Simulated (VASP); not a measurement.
Here is a VASP 6.6.1 calculation.

Contents of INCAR:

```
SYSTEM = H2CCl2
  PREC = Accurate
  ENCUT = 520
  EDIFF = 1E-6
  ISMEAR = 0
  SIGMA = 0.1
  LREAL = .FALSE.
  LASPH = .TRUE.
  NELM = 60
  ALGO = Normal
  ISIF = 2
  LWAVE = .FALSE.
  LCHARG = .FALSE.
  LDIPOL = .TRUE.
  IDIPOL = 3
  DIPOL = 0.5 0.5 0.670
  GGA = PE
  IVDW = 12
  NBANDS = 18
```

The input KPOINTS:

```
regular mesh
0
G
  4 4 1
  0 0 0
```

POSCAR

```
H2CCl2
1.0
    5.8027911561      0.0000000000      0.0000000000
   -2.9013955780      5.0253645540      0.0000000000
    0.0000000000      0.0000000000     24.5495591388
Cl C H
2 1 2
Direct
    0.1173933529      0.5676682668      0.6692498743
   -0.1562803693     -0.0172702968      0.6694202071
    0.1562775657      0.2827883749      0.6699905695
    0.2645293843      0.2870380226      0.6330432554
    0.2626732018      0.2871501426      0.7070063347
```

Potentials or basis: VASP PAW PBE potentials, release 64 (Cl, C, H).

The run is started by

```sh
$ cat potpaw_PBE.64/Cl/POTCAR potpaw_PBE.64/C/POTCAR potpaw_PBE.64/H/POTCAR > POTCAR
$ mpirun -np 1 vasp_std > vasp.out
```

What does it give for the gap between the frontier levels?

5.19 eV.

What does it give for the largest force?

0.209 eV/Å.

What does it give for the dispersion energy per atom?

-0.037 eV.

Forces in eV/Å, atoms in the order of the input:
```
Cl   0.025 -0.025  0.031
Cl   0.013  0.036  0.025
C   -0.035 -0.003 -0.206
H   -0.023 -0.008  0.142
H    0.020  0.001  0.007
```

Cost: the PBE+D3(BJ) single point behind this (5 atoms in its input) took 9.3 min of wall time on one MPI rank of Intel Xeon 8259CL. The host was shared with other jobs, which can slow a run.
